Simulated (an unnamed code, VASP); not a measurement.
One calculation of TeWSe, two programs

Contents of INCAR:

```
SYSTEM = TeWSe
ALGO     = Normal         ! electronic algorithm
DIPOL    = 0.5 0.5 0.629
EDIFF    = 1E-6           ! SCF threshold, eV
ENCUT    = 400            ! plane-wave cutoff, eV
GGA      = PS             ! functional
GGA_COMPAT= .FALSE.      
IDIPOL   = 3            
ISIF     = 2              ! what is computed and relaxed
ISMEAR   = 0              ! smearing method
IVDW     = 12             ! dispersion correction
LASPH    = .TRUE.         ! aspherical terms in the spheres
LCHARG   = .FALSE.        ! write CHGCAR
LDIPOL   = .TRUE.       
LREAL    = .FALSE.        ! projectors in reciprocal space
LWAVE    = .FALSE.        ! write WAVECAR
NBANDS   = 20             ! bands
NELM     = 120            ! most SCF steps
NELMDL   = -8           
PREC     = Accurate       ! precision mode
SIGMA    = 0.04           ! smearing width, eV
```

KPOINTS

```
k-points
0
G
  12 12 1
  0 0 0
```

Contents of POSCAR:

```
TeWSe
1.0
    3.3942093597      0.0000000000      0.0000000000
   -1.6971046799      2.9394715313      0.0000000000
    0.0000000000      0.0000000000     25.3000000000
Se W Te
1 1 1
Direct
    0.3333333333      0.6666666667      0.5617636230
    0.6666666667      0.3333333333      0.6254413263
    0.3333333333      0.6666666667      0.6987237349
```

Input for the unnamed code:

```yaml
crystal:
  lattice:
    - [3.3942093597, 0.0, 0.0]
    - [-1.6971046799, 2.9394715313, 0.0]
    - [0.0, 0.0, 25.3]
  atoms:
    - { symbol: Se, position: [0.3333333333, 0.6666666667, 0.561763623] }
    - { symbol: W, position: [0.6666666667, 0.3333333333, 0.6254413263] }
    - { symbol: Te, position: [0.3333333333, 0.6666666667, 0.6987237349] }
basis:
  ecutwfc: 420
kpoints:
  mp_grid: { grid: [12, 12, 1] }
hamiltonian:
  xc: pbesol
  dispersion: d3bj
  pseudopotentials: { kind: paw, paw: { folder: soft_1 } }
scf:
  occupations: { method: gaussian, width: 0.04 }
  n_extra_bands: 7
  max_iter: 160
output:
  forces: true
  eigenvalues: true
  write_density: true
  write_potential: true
  elf: true
  volumetric_format: npy
efield:
  axis: 3
  dipole_correction: true
```

Alike in both runs: task single point; functional PBEsol; dispersion D3(BJ); k mesh 12 × 12 × 1; occupations gaussian, width 0.04 eV; no spin polarisation.

|  | VASP | unnamed code |
| --- | --- | --- |
| version | VASP 6.6.1 | unnamed code |
| potentials or method | VASP PAW PBE potentials, release 64 (Se, W_sv, Te), cutoff 400 eV | scalar-relativistic, plane waves, PAW |
| valence electrons in the cell | 26 | 46 |

|  | VASP | unnamed code | unnamed code less VASP |
| --- | --- | --- | --- |
| gap on the k mesh at the Fermi level (eV) | 1.43 | 1.44 | +0.005 |
| least direct gap on the mesh (eV) | 1.43 | 1.44 | +0.005 |
| rms of the force components (eV/Å) | 0.040 | 0.029 | -0.0110 |

VASP's potentials were made for PBE, not for PBEsol, and the unnamed code warns of the same on its side. Atom by atom the forces differ by 0.023 eV/Å (rms over components). VASP's potentials hold 26 valence electrons a cell and the unnamed code's 46, so a difference there can come from the potentials and not from the codes. The unnamed code's warnings: xc potential rough in thin density.

Spin-orbit coupling is off throughout.

Run times:

|  | unnamed code | VASP |
| --- | --- | --- |
| wall time | 10 s | not given |
| run on | 2 threads | 1 core |
| processor | AMD EPYC 7R43 (Zen 3) | AMD EPYC 7R13 (Zen 3) |
| launch command | `dft run input.yaml --threads 2 --pin off --max-ram 5120MiB --backend cpu --events-out ev --progress --plain --runs-dir out` | `mpirun -np 1 vasp_std > vasp.out` |

Each time is that of a single run on a shared host, so it is rough. A time includes anything else that the run computed. The unnamed code was a development build. These times show the scale of the cost.
